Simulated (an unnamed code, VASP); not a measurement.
Two plane-wave programs on NbH

POSCAR

```
NbH
1.0
   -1.5515066834      1.5515066834      1.9158215514
    1.5515066834     -1.5515066834      1.9158215514
    1.5515066834      1.5515066834     -1.9158215514
Nb H
1 1
Direct
    0.0000000000      0.0000000000      0.0000000000
    0.5000000000      0.5000000000      0.0000000000
```

The input INCAR.step1:

```
SYSTEM = NbH
PREC = Accurate ; ENCUT = 520
ISMEAR = 0 ; SIGMA = 0.05
LREAL = .FALSE. ; LASPH = .TRUE.
NELM = 100 ; NBANDS = 14
GGA = PE ; ALGO = Normal
EDIFF = 1E-4 ; LWAVE = .TRUE.
LCHARG = .FALSE.
```

Contents of INCAR.step2:

```
SYSTEM = NbH
PREC = Accurate ; ENCUT = 520
EDIFF = 1E-7 ; ISMEAR = 0
SIGMA = 0.05 ; LREAL = .FALSE.
LASPH = .TRUE. ; NELM = 100
ALGO = Normal ; ISIF = 2
LWAVE = .FALSE. ; LCHARG = .FALSE.
METAGGA = R2SCAN ; LMIXTAU = .TRUE.
NBANDS = 14 ; ISTART = 1
```

File KPOINTS:

```
Automatic mesh
0
G
  14 14 14
  0 0 0
```

Input for the unnamed code:

```yaml
crystal:
  lattice:
    - [-1.5515066834, 1.5515066834, 1.9158215514]
    - [1.5515066834, -1.5515066834, 1.9158215514]
    - [1.5515066834, 1.5515066834, -1.9158215514]
  atoms:
    - { symbol: Nb, position: [0.0, 0.0, 0.0] }
    - { symbol: H, position: [0.5, 0.5, 0.0] }
basis:
  ecutwfc: 500
  fft_grid_basis: typed
kpoints:
  mp_grid: { grid: [14, 14, 14] }
hamiltonian:
  xc: r2scan
  pseudopotentials: { kind: paw }
scf:
  occupations: { method: gaussian, width: 0.05 }
output:
  forces: true
  stress: true
  eigenvalues: true
  bader: true
  write_density: true
  volumetric_format: npy
  elf: true
```

Alike in both runs: task single point; functional r2SCAN; k mesh 14 × 14 × 14; occupations gaussian, width 0.05 eV; no spin polarisation.

|  | VASP | unnamed code |
| --- | --- | --- |
| version | VASP 6.6.1 | unnamed code |
| potentials or method | VASP PAW PBE potentials, release 64 (Nb_sv, H) | scalar-relativistic, plane waves, PAW |
| plane-wave cutoff (eV) | 520 | 500 |
| valence electrons in the cell | 14 | 14 |

The unnamed code gave:

| Quantity | Value |
| --- | --- |
| gap on the k mesh at the Fermi level (eV) | none |
| pressure (GPa) | 20.4 |
| traceless stress, the component that is largest in VASP (GPa) | -1.05 |

Q: Estimate VASP's values.

A: gap on the k mesh at the Fermi level (eV): none; pressure (GPa): 20.1; traceless stress, the component that is largest in VASP (GPa): -1.03.

VASP's potentials were made for PBE, not for r2SCAN. A gap of «none» marks a metal or a gap that the smearing closes.

How long it took:

- unnamed code: 33 s of wall time on 1 thread of an Arm Neoverse N1, started by `dft run input.yaml --threads 1 --pin off --max-ram 2560MiB --backend cpu --events-out ev --progress --plain --runs-dir out`.

Each run was timed once on a host shared with other jobs, which can slow it. A time includes anything else that the run computed. The unnamed code was a development build.
